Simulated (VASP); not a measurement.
Input of a VASP 6.6.1 run:

INCAR

```
ALGO = Normal ; EDIFF = 1E-7
ENCUT = 520 ; GGA = PE
ISIF = 2 ; ISMEAR = 0
ISPIN = 2 ; LASPH = T
LCHARG = F ; LMAXMIX = 6
LORBIT = 11 ; LREAL = F
LWAVE = F ; MAGMOM = 0.05 0
NBANDS = 20 ; NELM = 150
PREC = Accurate ; SIGMA = 0.05
```

KPOINTS

```
k-points
0
Gamma
  10 10 10
```

The input POSCAR:

```
PaS
1.0
    3.3343157906      0.0000000000      0.0000000000
    0.0000000000      3.3343157906      0.0000000000
    0.0000000000      0.0000000000      3.3343157906
Pa S
1 1
Direct
    0.0000000000      0.0000000000      0.0000000000
    0.5000000000      0.5000000000      0.5000000000
```

Potentials or basis: VASP PAW PBE potentials, release 64 (Pa, S).

Command:

```bash
$ cat potpaw_PBE.64/Pa/POTCAR potpaw_PBE.64/S/POTCAR > POTCAR
$ mpirun -np 1 vasp_std > vasp.out
```

Problem. Estimate the pressure.

Solution. 8.1 GPa.

Problem. What does it give for the net moment?

Solution. 0.00 μB per cell.

Caveat: the cell stands under pressure.

Cost: the PBE single point behind this (2 atoms in its input) took 72 s on one MPI rank of Intel Xeon Platinum 8259CL (Skylake/Cascade Lake). The host was shared with other jobs, which can slow a run.
